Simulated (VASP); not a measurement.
# BN (zincblende type) (F-43m) in VASP: further runs

Runs on BN (zincblende type). Level: LDA. Tasks: single point, relaxation of cell and atoms.

All numbers are computed with VASP 6.6.1; they aren't measurements. Logs are shortened: lines on timing, memory, paths and dates and some standing lists are left out, and cuts for length are marked.

## Step 1: The cell of the first run

It takes space group F-43m (No. 216, cubic). Conventional cell: a = 3.581 Å, b = 3.581 Å, c = 3.581 Å, α = 90.00°, β = 90.00°, γ = 90.00°. B (site symmetry -43m) has 4 N at 1.55 Å within 2.1 Å. N (site symmetry -43m) has 4 B at 1.55 Å within 2.1 Å.

## Step 2: Single point, LDA (5.74 Å³/atom)

Input file INCAR:

```
SYSTEM = BN
ALGO = Normal ; EDIFF = 1E-6
ENCUT = 600 ; GGA = CA
GGA_COMPAT = .False. ; ISIF = 2
ISMEAR = -1 ; LASPH = .True.
LCHARG = .True. ; LELF = .True.
LREAL = .False. ; LVHAR = .True.
LWAVE = .False. ; NBANDS = 11
NELM = 120 ; PREC = Accurate
SIGMA = 0.1
```

Input file KPOINTS:

```
k-points
0
Gamma
  15 15 15
  0 0 0
```

Input file POSCAR:

```
BN
1.0
    0.0000000000      1.7903078712      1.7903078712
    1.7903078712      0.0000000000      1.7903078712
    1.7903078712      1.7903078712      0.0000000000
B N
1 1
Direct
    0.0000000000      0.0000000000      0.0000000000
    0.2500000000      0.2500000000      0.2500000000
```

Potentials or basis: VASP PAW LDA potentials, release 64 (B, N).

Launch:

```bash
$ cat potpaw_LDA.64/B/POTCAR potpaw_LDA.64/N/POTCAR > POTCAR
$ mpirun -np 1 vasp_std > vasp.out
```

OUTCAR:

```text
SYSTEM = BN
   EDIFF = 1E-6
   ENCUT = 600
   GGA = CA
   ISIF = 2
   ISMEAR = -1
   LASPH = .True.
   LREAL = .False.
   NELM = 120
   PREC = Accurate

 ion  position               nearest neighbor table
   1  0.000  0.000  0.000-   2 1.55   2 1.55   2 1.55   2 1.55
   2  0.250  0.250  0.250-   1 1.55   1 1.55   1 1.55   1 1.55

  LATTYP: Found a face centered cubic cell.
 ALAT       =     3.5806157424

  Lattice vectors:

 A1 = (   0.0000000000,   1.7903078712,   1.7903078712)
 A2 = (   1.7903078712,   0.0000000000,   1.7903078712)
 A3 = (   1.7903078712,   1.7903078712,   0.0000000000)

Analysis of symmetry for initial positions (statically):
=====================================================================
 Subroutine PRICEL returns:
 Original cell was already a primitive cell.

 Routine SETGRP: Setting up the symmetry group for a
 face centered cubic supercell.

 Subroutine GETGRP returns: Found 24 space group operations
 (whereof 24 operations were pure point group operations)
 out of a pool of 48 trial point group operations.

The static configuration has the point symmetry T_d .

Analysis of symmetry for dynamics (positions and initial velocities):
=====================================================================
 Subroutine PRICEL returns:
 Original cell was already a primitive cell.

 Routine SETGRP: Setting up the symmetry group for a
 face centered cubic supercell.

 Subroutine GETGRP returns: Found 24 space group operations
 (whereof 24 operations were pure point group operations)
 out of a pool of 48 trial point group operations.

The dynamic configuration has the point symmetry T_d .

 Subroutine INISYM returns: Found 24 space group operations
 (whereof 24 operations are pure point group operations),
 and found     1 'primitive' translations

----------------------------------------------------------------------------------------

                                     Primitive cell

  volume of cell :      11.4766

  direct lattice vectors                    reciprocal lattice vectors
     0.000000000  1.790307871  1.790307871    -0.279281574  0.279281574  0.279281574
     1.790307871  0.000000000  1.790307871     0.279281574 -0.279281574  0.279281574
     1.790307871  1.790307871  0.000000000     0.279281574  0.279281574 -0.279281574

  length of vectors
     2.531877672  2.531877672  2.531877672     0.483729876  0.483729876  0.483729876

  position of ions in fractional coordinates (direct lattice)
     0.000000000  0.000000000  0.000000000
     0.250000000  0.250000000  0.250000000

  ion indices of the primitive-cell ions
   primitive index   ion index
                 1           1
                 2           2

----------------------------------------------------------------------------------------

 KPOINTS: k-points

Automatic generation of k-mesh.
 Grid dimensions read from file:
 generate k-points for:   15   15   15

 Generating k-lattice:

  Cartesian coordinates                     Fractional coordinates (reciprocal lattice)
    -0.018618772  0.018618772  0.018618772     0.066666667  0.000000000  0.000000000
     0.018618772 -0.018618772  0.018618772     0.000000000  0.066666667  0.000000000
     0.018618772  0.018618772 -0.018618772     0.000000000  0.000000000  0.066666667

  Length of vectors
     0.032248658  0.032248658  0.032248658

  Shift w.r.t. Gamma in fractional coordinates (k-lattice)
     0.000000000  0.000000000  0.000000000

 Subroutine IBZKPT returns following result:
 ===========================================

 Found    120 irreducible k-points:

 Following reciprocal coordinates:
            Coordinates               Weight
  0.000000  0.000000  0.000000      1.000000
  0.066667  0.000000  0.000000      8.000000
  0.133333  0.000000  0.000000      8.000000
  0.200000  0.000000  0.000000      8.000000
  0.266667  0.000000  0.000000      8.000000
  0.333333  0.000000  0.000000      8.000000
[... 16 lines left out ...]
  0.133333  0.133333  0.000000      6.000000
  0.200000  0.133333  0.000000     24.000000
 [... further k-points ...]
   k-points           NKPTS =    120   k-points in BZ     NKDIM =    120   number of bands    NBANDS=     11
   number of dos      NEDOS =    301   number of ions     NIONS =      2
   total plane-waves  NPLWV =   8000
   dimension x,y,z NGX =    20 NGY =   20 NGZ =   20
   dimension x,y,z NGXF=    40 NGYF=   40 NGZF=   40
   ions per type =               1   1
   NGX,Y,Z   is equivalent  to a cutoff of  13.13, 13.13, 13.13 a.u.
   NGXF,Y,Z  is equivalent  to a cutoff of  26.26, 26.26, 26.26 a.u.
 SYSTEM =  BN
   PREC   = accura    normal or accurate (medium, high low for compatibility)
   ISTART =      0    job   : 0-new  1-cont  2-samecut
   ICHARG =      2    charge: 1-file 2-atom 10-const
   ISPIN  =      1    spin polarized calculation?
   LNONCOLLINEAR =      F non collinear calculations
   LSORBIT =      F    spin-orbit coupling
   LASPH  =      T    aspherical Exc in radial PAW
   ENCUT  =  600.0 eV  44.10 Ry    6.64 a.u.   5.06  5.06  5.06*2*pi/ulx,y,z
   NELM   =    120;   NELMIN=  2; NELMDL= -5     # of ELM steps
   EDIFF  = 0.1E-05   stopping-criterion for ELM
   LREAL  =      F    real-space projection
[... 7 lines left out ...]
   TEBEG  =    0.0;   TEEND  =   0.0 temperature during run
   PSTRESS=    0.0 pullay stress
   NELECT =       8.0000    total number of electrons
   NUPDOWN=      -1.0000    fix difference up-down
   EMIN   =  10.00;   EMAX   =-10.00  energy-range for DOS
   EFERMI =   0.00;   METHOD = LEGACY
   ISMEAR =    -1;   SIGMA  =   0.10  broadening in eV -4-tet -1-fermi 0-gaus
   EFERMI_NEDOS =   21; number of points for ismear=-14 and -15
   IALGO  =     38    algorithm
   IMIX   =      4    mixing-type and parameters
     AMIX     =   0.40;   BMIX     =  1.00
     AMIX_MAG =   1.60;   BMIX_MAG =  1.00
  volume/ion in A,a.u.               =       5.74        38.72
  Fermi-wavevector in a.u.,A,eV,Ry     =   1.451556  2.743043 28.667674  2.107015
  Thomas-Fermi vector in A             =   2.569040
   LORBIT       =      0    0 simple, 1 ext, 2 COOP (PROOUT), +10 PAW based schemes
   GGA     = CA    functional components
   LHFCALC =     F    Hartree Fock is set to
   AEXX    =    0.0000 exact exchange contribution
   IVDW    =     0    specifies the selected vdW correction
   LEPSILON=     F    determine dielectric tensor
   LRPA    =     F    only Hartree local field effects (RPA)
 non-spin polarized calculation
  energy-cutoff  :      600.00
  volume of cell :       11.48
 maximum number of plane-waves:       391
   NGX = 11   NGY = 11   NGZ = 11

 number of electron       7.9999999 magnetization

 Free energy of the ion-electron system (eV)
  ---------------------------------------------------
  ext. energy  EPLUGINS =         0.00000000
  ---------------------------------------------------
  free energy    TOTEN  =       -19.41632015 eV

  energy without entropy =      -19.41632015  energy(sigma->0) =      -19.41632015

 E-fermi :   9.7632     XC(G=0): -13.2432

 val. band max:        7.7508414708   @ k =   0.0000   0.0000   0.0000
 cond. band min:      12.1864109697   @ k =   0.4667   0.4667   0.0000
 fundamental gap:      4.4355694989
 Fermi energy:         9.7631808425

 k-point     1 :       0.0000    0.0000    0.0000
  band No.  band energies     occupation
      1     -12.6465      2.00000
      2       7.7508      2.00000
      3       7.7508      2.00000
      4       7.7508      2.00000
      5      16.5698      0.00000
      6      16.5698      0.00000
      7      16.5698      0.00000
      8      18.6604      0.00000
      9      32.7861      0.00000
     10      35.8935      0.00000
     11      35.8935      0.00000

 k-point     2 :       0.0667    0.0000    0.0000
  band No.  band energies     occupation
      1     -12.5354      2.00000
      2       7.1424      2.00000
      3       7.6281      2.00000
      4       7.6281      2.00000
      5      16.7555      0.00000
      6      16.7555      0.00000
      7      16.7562      0.00000
      8      18.9932      0.00000
      9      32.5726      0.00000
     10      33.9448      0.00000
     11      33.9448      0.00000

 k-point     3 :       0.1333    0.0000    0.0000
  band No.  band energies     occupation
      1     -12.2044      2.00000
      2       5.6311      2.00000
      3       7.3084      2.00000
      4       7.3084      2.00000
      5      17.1021      0.00000
      6      17.2269      0.00000
      7      17.2269      0.00000
      8      19.8679      0.00000
      9      32.0511      0.00000
     10      32.4167      0.00000
     11      32.4167      0.00000

 k-point     4 :       0.2000    0.0000    0.0000
  band No.  band energies     occupation
      1     -11.6612      2.00000
      2       3.7061      2.00000
      3       6.8956      2.00000
      4       6.8956      2.00000
      5      17.4411      0.00000
      6      17.7819      0.00000
      7      17.7819      0.00000
      8      20.9137      0.00000
      9      31.5000      0.00000
     10      31.5909      0.00000
     11      31.5909      0.00000
[... 239 lines left out ...]
 k-point    22 :      -0.0667    0.0667    0.0000
  band No.  band energies     occupation
      1     -12.3511      2.00000
      2       6.4802      2.00000
      3       7.0052      2.00000
      4       7.6382      2.00000
      5      16.8153      0.00000
      6      16.8854      0.00000
      7      17.3855      0.00000
      8      19.4759      0.00000
      9      31.8030      0.00000
     10      32.0446      0.00000
     11      34.4376      0.00000

 k-point    23 :       0.1333    0.1333    0.0000
  band No.  band energies     occupation
      1     -12.0577      2.00000
      2       6.3787      2.00000
      3       6.4641      2.00000
      4       6.4641      2.00000
      5      15.8456      0.00000
      6      18.3375      0.00000
      7      18.3375      0.00000
      8      19.8413      0.00000
      9      28.2617      0.00000
     10      34.1038      0.00000
     11      36.7199      0.00000

 k-point    24 :       0.2000    0.1333    0.0000
  band No.  band energies     occupation
      1     -11.6592      2.00000
      2       4.9044      2.00000
      3       5.9528      2.00000
      4       6.3978      2.00000
      5      15.7848      0.00000
      6      18.9604      0.00000
      7      19.0913      0.00000
      8      20.3163      0.00000
      9      27.2763      0.00000
     10      34.2906      0.00000
     11      35.7896      0.00000

 [... further k-points ...]

------------------------ aborting loop because EDIFF is reached ----------------------------------------

  FORCE on cell =-STRESS in cart. coord.  units (eV):
  Direction    XX          YY          ZZ          XY          YZ          ZX
  --------------------------------------------------------------------------------------
  -------------------------------------------------------------------------------------
  Total        0.0528666      0.0528666      0.0528666     -0.0000000     -0.0000000      0.0000000
  in kB        7.3803847      7.3803847      7.3803847     -0.0000000     -0.0000000      0.0000000
  external PRESSURE =       7.3803847 kB  Pullay stress =       0.0000000 kB

 VOLUME and BASIS-vectors are now :
 -----------------------------------------------------------------------------
  energy-cutoff  :      600.00
  volume of cell :       11.48
      direct lattice vectors                 reciprocal lattice vectors
     0.000000000  1.790307871  1.790307871    -0.279281574  0.279281574  0.279281574
     1.790307871  0.000000000  1.790307871     0.279281574 -0.279281574  0.279281574
     1.790307871  1.790307871  0.000000000     0.279281574  0.279281574 -0.279281574

 POSITION                                       TOTAL-FORCE (eV/Angst)
 -----------------------------------------------------------------------------------
      0.00000      0.00000      0.00000        -0.000000     -0.000000     -0.000000
      0.89515      0.89515      0.89515         0.000000      0.000000      0.000000
 -----------------------------------------------------------------------------------
    total drift:                               -0.000000     -0.000000     -0.000000

  FREE ENERGIE OF THE ION-ELECTRON SYSTEM (eV)
  ---------------------------------------------------
  free  energy   TOTEN  =       -19.4163201512 eV

  energy  without entropy=      -19.4163201512  energy(sigma->0) =      -19.41632015
```

It took 13 s on 1 thread of Intel Xeon 8259CL, shared host; peak memory 0.12 GiB.

What came out:

```yaml
Free_energy: -19.4163 eV
Pressure: 0.7 GPa
Band_gap_on_the_k_mesh: 4.44 eV (least direct gap 8.82 eV)
```

Levels at points of the mesh, in eV from the valence-band top:
| k point | band 1 | band 2 | band 3 | band 4 | band 5 | band 6 | band 7 | band 8 |
| --- | --- | --- | --- | --- | --- | --- | --- | --- |
| (0.00, 0.00, 0.00) | -20.40 | 0.00 | 0.00 | 0.00 | 8.82 | 8.82 | 8.82 | 10.91 |

Caveat: an odd mesh through Γ misses points on the zone boundary, where band edges can lie.

## Step 3: Relaxation of cell and atoms, LDA

This run uses another cell than the first one, of 10.00 Å³/atom.

Input file INCAR:

```
SYSTEM = BN
PREC = Accurate ; ENCUT = 600
EDIFF = 1E-7 ; ISMEAR = -1
SIGMA = 0.1 ; LREAL = .FALSE.
LASPH = .TRUE. ; NELM = 120
ALGO = Normal ; ISIF = 3
LWAVE = .FALSE. ; LCHARG = .FALSE.
IBRION = 2 ; NSW = 60
EDIFFG = -0.005 ; GGA_COMPAT = .FALSE.
NELMIN = 4
```

Input file KPOINTS:

```
Automatic mesh
0
G
  15 15 15
  0 0 0
```

Input file POSCAR:

```
BN
1.0
    0.0000000000      2.1544346900      2.1544346900
    2.1544346900      0.0000000000      2.1544346900
    2.1544346900      2.1544346900      0.0000000000
B N
1 1
Direct
    0.0000000000      0.0000000000      0.0000000000
    0.2500000000      0.2500000000      0.2500000000
```

Potentials or basis: VASP PAW LDA potentials, release 64 (B, N).

Launch:

```bash
$ cat potpaw_LDA.64/B/POTCAR potpaw_LDA.64/N/POTCAR > POTCAR
$ mpirun -np 1 vasp_std > vasp.out
```

It took 46 s on 1 thread of Intel Xeon 8259CL, shared host; peak memory 0.14 GiB.

It converged, with:

- Free energy: -19.4301 eV
- Relaxed volume: 5.75 Å³/atom
- Relaxed cell: a = 2.534 Å, b = 2.534 Å, c = 2.534 Å, α = 60.00°, β = 60.00°, γ = 60.00°
- Space group after relaxing (to 0.1 Å): F-43m (No. 216)
- Energy gained by relaxing: 1607.9 meV/atom
- Ionic steps: 6
- Pressure after relaxing: 0.0 GPa
- Band gap on the k mesh: 4.43 eV (least direct gap 8.81 eV)

The path:
| step | energy change (eV) | largest force (eV/Å) | pressure (GPa) | volume (Å³) |
| --- | --- | --- | --- | --- |
| 1 | 0.0000 | 0.0000 | -77.15 | 20.00 |
| 2 | -2.2689 | 0.0000 | 148.53 | 9.05 |
| 3 | -3.2145 | 0.0000 | -3.68 | 11.61 |
| 4 | -3.2156 | 0.0000 | 1.08 | 11.47 |
| 5 | -3.2156 | 0.0000 | -1.06 | 11.53 |
| 6 | -3.2157 | 0.0000 | 0.00 | 11.50 |

Final structure:
```yaml
crystal:
  lattice:
    - [0.00000, 1.79168, 1.79168]
    - [1.79168, 0.00000, 1.79168]
    - [1.79168, 1.79168, 0.00000]
  atoms:
    - { symbol: B, position: [0.00000, 0.00000, 0.00000] }
    - { symbol: N, position: [0.25000, 0.25000, 0.25000] }
```

Levels at points of the mesh, in eV from the valence-band top:
| k point | band 1 | band 2 | band 3 | band 4 | band 5 | band 6 | band 7 | band 8 |
| --- | --- | --- | --- | --- | --- | --- | --- | --- |
| (0.00, 0.00, 0.00) | -20.37 | 0.00 | 0.00 | 0.00 | 8.81 | 8.81 | 8.81 | 10.87 |

Caveat: the volume moved by over 15 % at a fixed basis, so the end points are rough; an odd mesh through Γ misses points on the zone boundary, where band edges can lie.
